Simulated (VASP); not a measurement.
# Mg3SiO: single point with PBEsol

The system is Mg3SiO.

```
Si O Mg
1.0
     4.19287    0.00000    0.00000
     0.00000    4.19287    0.00000
     0.00000    0.00000    4.19287
Si O Mg
1 1 3
Direct
  0.00000 0.00000 0.00000
  0.50000 0.50000 0.50000
  0.50000 0.50000 0.00000
  0.50000 0.00000 0.50000
  0.00000 0.50000 0.50000
```

```
Program             : VASP 6.6.1
Task                : single point
Functional          : PBEsol
Potentials or basis : VASP PAW PBE potentials, release 64 (Si, O, Mg)
Cutoff              : 600 eV
k mesh              : 4 × 4 × 4
Occupations         : gaussian, width 0.05 eV
Spin                : no spin polarisation
```

The pressure is -0.3 GPa and the band gap on the k mesh is 0.55 eV (least direct gap 0.65 eV).

Levels at points of the mesh, in eV from the valence-band top:
```tsv
k point	band 5	band 6	band 7	band 8	band 9	band 10	band 11	band 12
(0.00, 0.00, 0.00)	-5.96	-0.13	-0.13	-0.13	0.90	0.90	2.15	6.01
(0.50, 0.00, 0.00)	-5.08	-4.49	-0.36	-0.36	2.00	3.41	4.27	4.27
(0.50, 0.50, 0.00)	-5.74	-2.32	-2.32	-0.09	0.55	2.75	3.24	3.24
(0.50, 0.50, 0.50)	-6.11	-3.16	-3.16	-3.16	2.05	2.05	2.05	4.86
```

Wall time 35 s on 1 thread of Intel Xeon 8481C, on a shared host, peak memory 0.21 GiB.

Caveat: semilocal functionals underestimate gaps, and a narrow one can read as zero; the PAW data sets were made with another functional, which shifts forces and pressure a little. A k mesh can miss the band edges.
